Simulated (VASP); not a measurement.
Write the native input for VASP 6.6.1 that does the following.

```
Task                   : single point
Functional             : PBE
Potentials or basis    : VASP PAW PBE potentials, release 64 (Tm, Zn, S)
Cutoff                 : 600 eV
k mesh                 : 8 × 8 × 8
Occupations            : gaussian, width 0.1 eV
Spin                   : no spin polarisation
Dipole correction      : no
Further INCAR settings : ALGO = Normal; EDIFF = 1e-06; NBANDS = 34
```

The structure of TmZnS3 lies in POSCAR:

```
TmZnS3
1.0
    4.6378662061      0.0000000000      0.0000000000
    0.0000000000      4.6378662061      0.0000000000
    0.0000000000      0.0000000000      4.6378662061
Tm Zn S
1 1 3
Direct
    0.0000000000      0.0000000000      0.0000000000
    0.5000000000      0.5000000000      0.5000000000
    0.0000000000      0.5000000000      0.5000000000
    0.5000000000      0.5000000000      0.0000000000
    0.5000000000      0.0000000000      0.5000000000
```

The cell was built from a structure type or drawn by symmetry, and may not be a known phase.

The input as run:

INCAR

```
PREC     = Accurate       # precision mode
ENCUT    = 600            # plane-wave cutoff, eV
EDIFF    = 1E-6           # SCF threshold, eV
ISMEAR   = 0              # smearing method
SIGMA    = 0.1            # smearing width, eV
LREAL    = False          # projectors in reciprocal space
LASPH    = True           # aspherical terms in the spheres
NELM     = 200            # most SCF steps
ALGO     = Normal         # electronic algorithm
ISIF     = 2              # what is computed and relaxed
LWAVE    = False          # write WAVECAR
LCHARG   = False          # write CHGCAR
GGA      = PE             # functional
NBANDS   = 34             # bands
GGA_COMPAT= False        
LMAXMIX  = 6              # l up to which the mixer works
```

KPOINTS

```
regular mesh
0
Gamma
  8 8 8
```

Potentials or basis: VASP PAW PBE potentials, release 64 (Tm, Zn, S).

Command:

```bash
$ cat potpaw_PBE.64/Tm/POTCAR potpaw_PBE.64/Zn/POTCAR potpaw_PBE.64/S/POTCAR > POTCAR
$ mpirun -np 1 vasp_std > vasp.out
```

Results of the run:

| Item | Value |
| --- | --- |
| Pressure | 3.1 GPa |
| Band gap on the k mesh | zero (an odd number of electrons rules out a gap without spin polarisation) |

Caveat: the cell stands under pressure; spin-orbit coupling is left out, which moves the levels of the heavy elements; the run has no spin polarisation; semilocal functionals describe open f shells poorly, which spoils levels, moments and volumes.

Run time: 5.2 min on 1 thread of AMD EPYC 9R45 96-Core Processor (Zen 5), with other jobs on the host, peak memory 0.31 GiB.
